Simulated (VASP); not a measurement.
# CaO (Fm-3m) in VASP: notebook

Runs on CaO. Level: r2SCAN. Tasks: single point.

Program: VASP 6.6.1. These are calculated values, not measurements. Logs are shortened: lines on timing, memory, paths and dates and some standing lists are left out, and cuts for length are marked.

**1. The cell of the first run**

The structure is cubic, space group Fm-3m (No. 225). Conventional cell: a = 4.795 Å, b = 4.795 Å, c = 4.795 Å, α = 90.00°, β = 90.00°, γ = 90.00°. Within 3.2 Å of Ca (site symmetry m-3m) lie 6 O at 2.40 Å. Within 3.2 Å of O (site symmetry m-3m) lie 6 Ca at 2.40 Å.

**2. Single point, r2SCAN**

File POSCAR:

```
CaO
1.0
    0.0000000000      2.3974452287      2.3974452287
    2.3974452287      0.0000000000      2.3974452287
    2.3974452287      2.3974452287      0.0000000000
Ca O
1 1
Direct
    0.0000000000      0.0000000000      0.0000000000
    0.5000000000      0.5000000000      0.5000000000
```

File INCAR.step1:

```
SYSTEM = CaO
PREC = Accurate
ENCUT = 660
ISMEAR = 0
SIGMA = 0.02
LREAL = .FALSE.
LASPH = .TRUE.
NELM = 120
NBANDS = 15
GGA = PE
ALGO = Normal
EDIFF = 1E-5
LWAVE = .TRUE.
LCHARG = .FALSE.
GGA_COMPAT = .FALSE.
```

File INCAR.step2:

```
SYSTEM = CaO
PREC = Accurate
ENCUT = 660
EDIFF = 1E-6
ISMEAR = 0
SIGMA = 0.02
LREAL = .FALSE.
LASPH = .TRUE.
NELM = 120
ALGO = Normal
ISIF = 2
LWAVE = .FALSE.
LCHARG = .FALSE.
METAGGA = R2SCAN
LMIXTAU = .TRUE.
NBANDS = 15
ISTART = 1
GGA_COMPAT = .FALSE.
```

File KPOINTS:

```
regular mesh
0
G
  8 8 8
  0 0 0
```

Potentials or basis: VASP PAW PBE potentials, release 64 (Ca_sv, O).

Started as:

```sh
cat potpaw_PBE.64/Ca_sv/POTCAR potpaw_PBE.64/O/POTCAR > POTCAR
cp INCAR.step1 INCAR
mpirun -np 1 vasp_std > vasp.out
cp INCAR.step2 INCAR
mpirun -np 1 vasp_std > vasp.out
```

OUTCAR:

```text
SYSTEM = CaO
   PREC = Accurate
   ENCUT = 660
   EDIFF = 1E-6
   ISMEAR = 0
   LREAL = .FALSE.
   LASPH = .TRUE.
   NELM = 120
   ISIF = 2
   METAGGA = R2SCAN
   ISTART = 1

 ion  position               nearest neighbor table
   1  0.000  0.000  0.000-   2 2.40   2 2.40   2 2.40   2 2.40   2 2.40   2 2.40
   2  0.500  0.500  0.500-   1 2.40   1 2.40   1 2.40   1 2.40   1 2.40   1 2.40

  LATTYP: Found a face centered cubic cell.
 ALAT       =     4.7948904574

  Lattice vectors:

 A1 = (   0.0000000000,   2.3974452287,   2.3974452287)
 A2 = (   2.3974452287,   0.0000000000,   2.3974452287)
 A3 = (   2.3974452287,   2.3974452287,   0.0000000000)

Analysis of symmetry for initial positions (statically):
=====================================================================
 Subroutine PRICEL returns:
 Original cell was already a primitive cell.

 Routine SETGRP: Setting up the symmetry group for a
 face centered cubic supercell.

 Subroutine GETGRP returns: Found 48 space group operations
 (whereof 48 operations were pure point group operations)
 out of a pool of 48 trial point group operations.

The static configuration has the point symmetry O_h .

Analysis of symmetry for dynamics (positions and initial velocities):
=====================================================================
 Subroutine PRICEL returns:
 Original cell was already a primitive cell.

 Routine SETGRP: Setting up the symmetry group for a
 face centered cubic supercell.

 Subroutine GETGRP returns: Found 48 space group operations
 (whereof 48 operations were pure point group operations)
 out of a pool of 48 trial point group operations.

The dynamic configuration has the point symmetry O_h .

 Subroutine INISYM returns: Found 48 space group operations
 (whereof 48 operations are pure point group operations),
 and found     1 'primitive' translations

----------------------------------------------------------------------------------------

                                     Primitive cell

  volume of cell :      27.5598

  direct lattice vectors                    reciprocal lattice vectors
     0.000000000  2.397445229  2.397445229    -0.208555338  0.208555338  0.208555338
     2.397445229  0.000000000  2.397445229     0.208555338 -0.208555338  0.208555338
     2.397445229  2.397445229  0.000000000     0.208555338  0.208555338 -0.208555338

  length of vectors
     3.390499557  3.390499557  3.390499557     0.361228442  0.361228442  0.361228442

  position of ions in fractional coordinates (direct lattice)
     0.000000000  0.000000000  0.000000000
     0.500000000  0.500000000  0.500000000

  ion indices of the primitive-cell ions
   primitive index   ion index
                 1           1
                 2           2

----------------------------------------------------------------------------------------

 KPOINTS: regular mesh

Automatic generation of k-mesh.
 Grid dimensions read from file:
 generate k-points for:    8    8    8

 Generating k-lattice:

  Cartesian coordinates                     Fractional coordinates (reciprocal lattice)
    -0.026069417  0.026069417  0.026069417     0.125000000  0.000000000  0.000000000
     0.026069417 -0.026069417  0.026069417     0.000000000  0.125000000  0.000000000
     0.026069417  0.026069417 -0.026069417     0.000000000  0.000000000  0.125000000

  Length of vectors
     0.045153555  0.045153555  0.045153555

  Shift w.r.t. Gamma in fractional coordinates (k-lattice)
     0.000000000  0.000000000  0.000000000

 Subroutine IBZKPT returns following result:
 ===========================================

 Found     29 irreducible k-points:

 Following reciprocal coordinates:
            Coordinates               Weight
  0.000000  0.000000  0.000000      1.000000
  0.125000  0.000000  0.000000      8.000000
  0.250000  0.000000  0.000000      8.000000
  0.375000  0.000000  0.000000      8.000000
  0.500000  0.000000  0.000000      4.000000
  0.125000  0.125000  0.000000      6.000000
[... 16 lines left out ...]
  0.500000  0.250000  0.125000     48.000000
 -0.375000  0.250000  0.125000     24.000000
 [... further k-points ...]
   k-points           NKPTS =     29   k-points in BZ     NKDIM =     29   number of bands    NBANDS=     15
   number of dos      NEDOS =    301   number of ions     NIONS =      2
   total plane-waves  NPLWV =  21952
   dimension x,y,z NGX =    28 NGY =   28 NGZ =   28
   dimension x,y,z NGXF=    56 NGYF=   56 NGZF=   56
   ions per type =               1   1
   NGX,Y,Z   is equivalent  to a cutoff of  13.73, 13.73, 13.73 a.u.
   NGXF,Y,Z  is equivalent  to a cutoff of  27.46, 27.46, 27.46 a.u.
 SYSTEM =  CaO
   PREC   = accura    normal or accurate (medium, high low for compatibility)
   ISTART =      1    job   : 0-new  1-cont  2-samecut
   ICHARG =      0    charge: 1-file 2-atom 10-const
   ISPIN  =      1    spin polarized calculation?
   LNONCOLLINEAR =      F non collinear calculations
   LSORBIT =      F    spin-orbit coupling
   LASPH  =      T    aspherical Exc in radial PAW
   ENCUT  =  660.0 eV  48.51 Ry    6.96 a.u.   7.10  7.10  7.10*2*pi/ulx,y,z
   NELM   =    120;   NELMIN=  2; NELMDL=  0     # of ELM steps
   EDIFF  = 0.1E-05   stopping-criterion for ELM
   LREAL  =      F    real-space projection
   EDIFFG = 0.1E-04   stopping-criterion for IOM
   NSW    =      0    number of steps for IOM
   IBRION =     -1    ionic relax: 0-MD 1-quasi-New 2-CG
   NFREE  =      0    steps in history (QN), initial steepest desc. (CG)
   ISIF   =      2    stress and relaxation
   ISYM   =      2    0-nonsym 1-usesym 2-fastsym
   POTIM  = 0.5000    time-step for ionic-motion
   TEBEG  =    0.0;   TEEND  =   0.0 temperature during run
   PSTRESS=    0.0 pullay stress
   NELECT =      16.0000    total number of electrons
   NUPDOWN=      -1.0000    fix difference up-down
   EMIN   =  10.00;   EMAX   =-10.00  energy-range for DOS
   EFERMI =   0.00;   METHOD = LEGACY
   ISMEAR =     0;   SIGMA  =   0.02  broadening in eV -4-tet -1-fermi 0-gaus
   EFERMI_NEDOS =   21; number of points for ismear=-14 and -15
   IALGO  =     38    algorithm
   IMIX   =      4    mixing-type and parameters
     AMIX     =   0.40;   BMIX     =  1.00
     AMIX_MAG =   1.60;   BMIX_MAG =  1.00
  volume/ion in A,a.u.               =      13.78        92.99
  Fermi-wavevector in a.u.,A,eV,Ry     =   1.365703  2.580804 25.376819  1.865144
  Thomas-Fermi vector in A             =   2.491908
   LORBIT       =      0    0 simple, 1 ext, 2 COOP (PROOUT), +10 PAW based schemes
   METAGGA = R2SCAN    functional components
   LHFCALC =     F    Hartree Fock is set to
   AEXX    =    0.0000 exact exchange contribution
   IVDW    =     0    specifies the selected vdW correction
   LEPSILON=     F    determine dielectric tensor
   LRPA    =     F    only Hartree local field effects (RPA)
 non-spin polarized calculation
 Gauss-broadening in eV      SIGMA  =   0.02
  energy-cutoff  :      660.00
  volume of cell :       27.56
 maximum number of plane-waves:      1072
   NGX = 15   NGY = 15   NGZ = 15

 number of electron      15.9999997 magnetization

 Free energy of the ion-electron system (eV)
  ---------------------------------------------------
  ext. energy  EPLUGINS =         0.00000000
  ---------------------------------------------------
  free energy    TOTEN  =       -19.45857493 eV

  energy without entropy =      -19.45857493  energy(sigma->0) =      -19.45857493

 E-fermi :   2.2215     XC(G=0): -11.1118

 val. band max:        2.0528641416   @ k =   0.0000   0.0000   0.0000
 cond. band min:       6.2419685477   @ k =   0.5000   0.5000   0.0000
 fundamental gap:      4.1891044062
 Fermi energy:         2.2215430086

 k-point     1 :       0.0000    0.0000    0.0000
  band No.  band energies     occupation
      1     -36.9711      2.00000
      2     -16.8580      2.00000
      3     -16.8580      2.00000
      4     -16.8580      2.00000
      5     -14.4340      2.00000
      6       2.0529      2.00000
      7       2.0529      2.00000
      8       2.0529      2.00000
      9       7.5428      0.00000
     10       8.9261      0.00000
     11       8.9261      0.00000
     12       8.9261      0.00000
     13      10.5338      0.00000
     14      10.5338      0.00000
     15      17.8748      0.00000

 k-point     2 :       0.1250    0.0000    0.0000
  band No.  band energies     occupation
      1     -36.9559      2.00000
      2     -17.1074      2.00000
      3     -16.8656      2.00000
      4     -16.8656      2.00000
      5     -14.1757      2.00000
      6       1.5369      2.00000
      7       1.8430      2.00000
      8       1.8430      2.00000
      9       8.2243      0.00000
     10       8.8819      0.00000
     11       9.1995      0.00000
     12       9.1995      0.00000
     13      10.9112      0.00000
     14      10.9112      0.00000
     15      18.4832      0.00000

 k-point     3 :       0.2500    0.0000    0.0000
  band No.  band energies     occupation
      1     -36.9189      2.00000
      2     -17.5808      2.00000
      3     -16.8839      2.00000
      4     -16.8839      2.00000
      5     -13.6790      2.00000
      6       0.5435      2.00000
      7       1.3898      2.00000
      8       1.3898      2.00000
      9       8.9566      0.00000
     10       9.7038      0.00000
     11       9.9180      0.00000
     12       9.9180      0.00000
     13      11.8235      0.00000
     14      11.8235      0.00000
     15      18.8868      0.00000
[... 343 lines left out ...]
 k-point    23 :       0.5000    0.2500    0.1250
  band No.  band energies     occupation
      1     -36.8625      2.00000
      2     -17.7791      2.00000
      3     -17.0844      2.00000
      4     -16.9580      2.00000
      5     -13.4908      2.00000
      6       0.0653      2.00000
      7       0.9777      2.00000
      8       1.2186      2.00000
      9       8.5543      0.00000
     10      10.2762      0.00000
     11      11.2484      0.00000
     12      11.3953      0.00000
     13      12.7908      0.00000
     14      14.0466      0.00000
     15      17.9216      0.00000

 k-point    24 :      -0.3750    0.2500    0.1250
  band No.  band energies     occupation
      1     -36.8502      2.00000
      2     -17.8442      2.00000
      3     -17.0987      2.00000
      4     -16.9847      2.00000
      5     -13.4337      2.00000
      6       0.0170      2.00000
      7       0.9280      2.00000
      8       0.9906      2.00000
      9       9.4639      0.00000
     10       9.5531      0.00000
     11      11.5497      0.00000
     12      11.7818      0.00000
     13      13.0884      0.00000
     14      14.8595      0.00000
     15      17.0262      0.00000

 [... further k-points ...]

------------------------ aborting loop because EDIFF is reached ----------------------------------------

  FORCE on cell =-STRESS in cart. coord.  units (eV):
  Direction    XX          YY          ZZ          XY          YZ          ZX
  --------------------------------------------------------------------------------------
  -------------------------------------------------------------------------------------
  Total        0.1536375      0.1536375      0.1536375     -0.0000000      0.0000000      0.0000000
  in kB        8.9316534      8.9316534      8.9316534     -0.0000000      0.0000000      0.0000000
  external PRESSURE =       8.9316534 kB  Pullay stress =       0.0000000 kB

 VOLUME and BASIS-vectors are now :
 -----------------------------------------------------------------------------
  energy-cutoff  :      660.00
  volume of cell :       27.56
      direct lattice vectors                 reciprocal lattice vectors
     0.000000000  2.397445229  2.397445229    -0.208555338  0.208555338  0.208555338
     2.397445229  0.000000000  2.397445229     0.208555338 -0.208555338  0.208555338
     2.397445229  2.397445229  0.000000000     0.208555338  0.208555338 -0.208555338

 POSITION                                       TOTAL-FORCE (eV/Angst)
 -----------------------------------------------------------------------------------
      0.00000      0.00000      0.00000        -0.000000      0.000000      0.000000
      2.39745      2.39745      2.39745         0.000000     -0.000000     -0.000000
 -----------------------------------------------------------------------------------
    total drift:                                0.000000      0.000000      0.000000

  FREE ENERGIE OF THE ION-ELECTRON SYSTEM (eV)
  ---------------------------------------------------
  free  energy   TOTEN  =       -19.4585749318 eV

  energy  without entropy=      -19.4585749318  energy(sigma->0) =      -19.45857493
```

It took 68 s on 1 thread of Intel Xeon 8481C, shared host; peak memory 0.18 GiB.

Results:

| Property | Result |
| --- | --- |
| Free energy | -19.4586 eV |
| Pressure | 0.9 GPa |
| Band gap on the k mesh | 4.19 eV (least direct gap 4.56 eV) |

Levels at points of the mesh, in eV from the valence-band top:
```tsv
k point	band 6	band 7	band 8	band 9	band 10	band 11
(0.00, 0.00, 0.00)	0.00	0.00	0.00	5.49	6.87	6.87
(0.50, 0.00, 0.00)	-2.62	-1.21	-1.21	7.73	9.09	9.09
(0.50, 0.50, 0.00)	-1.29	-0.37	-0.37	4.19	8.82	9.67
```

Caveat: the PAW data sets were made with another functional, which shifts forces and pressure a little. r2SCAN opens gaps a little over a GGA but as a rule still falls short of measured ones.

**3. Single point, r2SCAN (14.61 Å³/atom)**

This run uses another cell than the first one, of 14.61 Å³/atom.

File POSCAR:

```
CaO
1.0
    0.0000000000      2.4444658962      2.4444658962
    2.4444658962      0.0000000000      2.4444658962
    2.4444658962      2.4444658962      0.0000000000
Ca O
1 1
Direct
    0.0000000000      0.0000000000      0.0000000000
    0.5000000000      0.5000000000      0.5000000000
```

File INCAR.step1:

```
SYSTEM = CaO
ALGO = Normal ; EDIFF = 1E-5
ENCUT = 660 ; GGA = PE
GGA_COMPAT = .False. ; ISMEAR = 0
LASPH = .True. ; LCHARG = .False.
LREAL = .False. ; LWAVE = .True.
NBANDS = 15 ; NELM = 120
PREC = Accurate ; SIGMA = 0.02
```

File INCAR.step2:

```
SYSTEM = CaO
ALGO = Normal ; EDIFF = 1E-6
ENCUT = 660 ; GGA_COMPAT = .False.
ISIF = 2 ; ISMEAR = 0
ISTART = 1 ; LASPH = .True.
LCHARG = .False. ; LMIXTAU = .True.
LREAL = .False. ; LWAVE = .False.
METAGGA = R2SCAN ; NBANDS = 15
NELM = 120 ; PREC = Accurate
SIGMA = 0.02
```

File KPOINTS:

```
k-points
0
Gamma
  8 8 8
  0 0 0
```

Potentials or basis: VASP PAW PBE potentials, release 64 (Ca_sv, O).

Started as:

```sh
cat potpaw_PBE.64/Ca_sv/POTCAR potpaw_PBE.64/O/POTCAR > POTCAR
cp INCAR.step1 INCAR
mpirun -np 1 vasp_std > vasp.out
cp INCAR.step2 INCAR
mpirun -np 1 vasp_std > vasp.out
```

It took 84 s on 1 thread of Intel Xeon 8481C, shared host; peak memory 0.18 GiB.

The run converged. Its results:

* Free energy: -19.4370 eV
* Pressure: -5.3 GPa
* Band gap on the k mesh: 4.20 eV (least direct gap 4.58 eV)

Levels at points of the mesh, in eV from the valence-band top:
```
           k point  band 5  band 6  band 7  band 8  band 9  band 10  band 11  band 12
(0.00, 0.00, 0.00)  -16.38    0.00    0.00    0.00    5.01     6.72     6.72     6.72
(0.50, 0.00, 0.00)  -15.31   -2.49   -1.10   -1.10    7.45     8.76     8.76     8.81
(0.50, 0.50, 0.00)  -16.16   -1.31   -0.38   -0.38    4.20     8.39     9.34     9.89
```

Caveat: the cell stands under tension; the PAW data sets were made with another functional, which shifts forces and pressure a little. r2SCAN opens gaps a little over a GGA but as a rule still falls short of measured ones.
